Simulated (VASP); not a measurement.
**HfO2: single point with PBE**

The system is HfO2.

```
Hf O
1.0
    -0.89291    5.21249    5.27760
     4.26871    0.00000    5.27256
     5.16162    5.21249   -0.00503
Hf O
8 16
Direct
  0.44487 0.26350 0.01224
  0.94487 0.76350 0.51224
  0.01224 0.77938 0.94487
  0.51224 0.27938 0.44487
  0.05513 0.23650 0.48776
  0.55513 0.73650 0.98776
  0.48776 0.72062 0.55513
  0.98776 0.22062 0.05513
  0.13514 0.84152 0.60765
  0.63514 0.34152 0.10765
  0.10765 0.41569 0.13514
  0.60765 0.91569 0.63514
  0.36486 0.65848 0.89235
  0.86486 0.15848 0.39235
  0.39235 0.08431 0.36486
  0.89235 0.58431 0.86486
  0.30496 0.04345 0.02371
  0.80496 0.54345 0.52371
  0.02371 0.12788 0.80496
  0.52371 0.62788 0.30496
  0.19504 0.45655 0.47629
  0.69504 0.95655 0.97629
  0.47629 0.37212 0.69504
  0.97629 0.87212 0.19504
```

```yaml
Program: VASP 6.6.1
Task: single point
Functional: PBE
Potentials_or_basis: VASP PAW PBE potentials, release 64 (Hf_pv, O)
Cutoff: 600 eV
k_mesh: 2 × 2 × 2
Occupations: gaussian, width 0.01 eV
Spin: no spin polarisation
Dipole_correction: no
Further_INCAR_settings: ALGO = Normal; EDIFF = 1e-06; NBANDS = 106
```

The pressure is -3.3 GPa and the largest force is 0.089 eV/Å. The band gap on the k mesh is 4.00 eV.

Forces on the atoms (eV/Å):
```
Hf  -0.063 -0.019 -0.060
Hf  -0.063 -0.019 -0.060
Hf   0.063 -0.019  0.060
Hf   0.063 -0.019  0.060
Hf   0.063  0.019  0.060
Hf   0.063  0.019  0.060
Hf  -0.063  0.019 -0.060
Hf  -0.063  0.019 -0.060
O    0.045 -0.004 -0.010
O    0.045 -0.004 -0.010
O   -0.045 -0.004  0.010
O   -0.045 -0.004  0.010
O   -0.045  0.004  0.010
O   -0.045  0.004  0.010
O    0.045  0.004 -0.010
O    0.045  0.004 -0.010
O    0.018  0.004  0.036
O    0.018  0.004  0.036
O   -0.018  0.004 -0.036
O   -0.018  0.004 -0.036
O   -0.018 -0.004 -0.036
O   -0.018 -0.004 -0.036
O    0.018 -0.004  0.036
O    0.018 -0.004  0.036
```

Stress tensor (GPa, compression positive):
```
-3.34  0.00 -0.18
 0.00 -3.34  0.00
-0.18  0.00 -3.34
```

Levels at points of the mesh, in eV from the valence-band top:
```tsv
k point	band 84	band 85	band 86	band 87	band 88	band 89	band 90	band 91	band 92	band 93
(0.00, 0.00, 0.00)	-0.76	-0.60	-0.54	-0.23	0.00	4.44	4.44	4.48	4.94	5.06
(0.50, 0.00, 0.00)	-0.85	-0.60	-0.60	-0.36	-0.36	4.61	4.61	4.80	4.80	5.11
(0.00, 0.50, 0.00)	-0.79	-0.73	-0.73	-0.31	-0.31	4.27	4.27	4.85	4.85	5.02
(0.50, 0.50, 0.00)	-0.85	-0.61	-0.61	-0.52	-0.52	4.64	4.64	4.67	4.67	5.10
(0.50, 0.00, 0.50)	-0.83	-0.53	-0.53	-0.45	-0.45	4.29	4.29	4.90	4.90	5.41
(0.00, 0.50, 0.50)	-0.69	-0.69	-0.59	-0.48	-0.08	4.00	4.86	4.86	4.98	5.02
```

It took 9.6 min on 1 thread of Oxide Virtual Turin-like Processor, on a shared host, peak memory 0.5 GiB.

Caveat: the k points lie up to 0.55 Å⁻¹ apart; spin-orbit coupling is left out, which moves the levels of the heavy elements. A k mesh can miss the band edges.
